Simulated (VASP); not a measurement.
Runs of VASP 6.6.1 on Hg. The structure is that of space group Pm-3m (No. 221), or close to it. The cells are those of the table. 

```tsv
task	cell	k mesh	gap on the mesh (eV)	pressure (GPa)
single point	a = 4.820 Å, 1 atom	8 × 8 × 8	(a)	0.0
single point	a = 4.627 Å, 1 atom	8 × 8 × 8	3.46	0.0
single point	a = 4.758 Å, 1 atom	11 × 11 × 11	3.76	0.0
single point	a = 4.559 Å, 1 atom	8 × 8 × 8	3.33	0.0
single point	a = 4.758 Å, 1 atom	8 × 8 × 8	(b)	0.0
relaxation of cell and atoms	relaxed from a = 2.921 Å, 1 atom	11 × 11 × 11	2.43	0.0
```

Alike in all rows: level BLYP; potentials or basis VASP PAW PBE potentials, release 64 (Hg); no spin polarisation; cutoff (eV) 500; smearing fermi-dirac 0.1 eV.

Q: Fill in the values left out.

A: (a) 3.79; (b) 3.69.

Caveats: the PAW data sets were made with another functional, which shifts forces and pressure a little; spin-orbit coupling is left out, which moves the levels of the heavy elements; the nearest neighbours stand farther apart than a usual bond (at least some runs); an odd mesh through Γ misses points on the zone boundary, where band edges can lie (at least some runs).

A k mesh can miss the band edges, and the runs leave out spin-orbit coupling on Hg.

Wall time of the runs: BLYP single point (5 runs), 29 to 68 s each; BLYP cell relaxation, 3.9 min. They ran on one MPI rank of Intel Xeon (Emerald Rapids) or Intel Xeon 8481C. Launch command: `mpirun -np 1 vasp_std > vasp.out`. Each time covers all that its run computed. The hosts were shared with other jobs, which can slow a run.
